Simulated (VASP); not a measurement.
# AcC: single point with r2SCAN

The system is AcC.

```
CELL_PARAMETERS angstrom
3.96008 0.00000 0.00000
-1.98004 3.42953 0.00000
0.00000 0.00000 3.44163
ATOMIC_POSITIONS crystal
Ac 0.00000 0.00000 0.00000
C 0.66667 0.33333 0.50000
```

* Program: VASP 6.6.1
* Task: single point
* Functional: r2SCAN
* Potentials or basis: VASP PAW PBE potentials, release 64 (Ac, C)
* Cutoff: 520 eV
* k mesh: 10 × 10 × 10
* Occupations: gaussian, width 0.05 eV
* Spin: no spin polarisation
* Dipole correction: no
* Further INCAR settings: ALGO = Normal; EDIFF = 1e-07; NBANDS = 14

The pressure is -3.8 GPa and the band gap on the k mesh is zero (an odd number of electrons rules out a gap without spin polarisation).

Stress tensor (GPa, compression positive):
```
-3.77  0.00  0.00
 0.00 -3.77  0.00
 0.00  0.00 -3.94
```

Levels at points of the mesh, in eV from the Fermi level:
```
           k point  band 6  band 7  band 8  band 9  band 10  band 11
(0.00, 0.00, 0.00)   -0.83   -0.83    0.47    1.25     2.21     5.30
(0.50, 0.00, 0.00)   -2.10    0.05    0.43    0.90     4.82     5.68
(0.00, 0.00, 0.50)   -3.01   -0.56   -0.56    3.61     3.69     3.69
(0.50, 0.00, 0.50)   -1.73   -1.46   -0.98    3.69     5.27     6.18
```

Run time: 2.5 min on 1 thread of Intel(R) Xeon(R) 6975P-C (Granite Rapids) (shared host), peak memory 0.22 GiB.

Caveat: the cell stands under tension; the PAW data sets were made with another functional, which shifts forces and pressure a little; spin-orbit coupling is left out, which moves the levels of the heavy elements; an odd number of electrons without spin polarisation forces a metal; a magnetic or distorted state may lie lower.
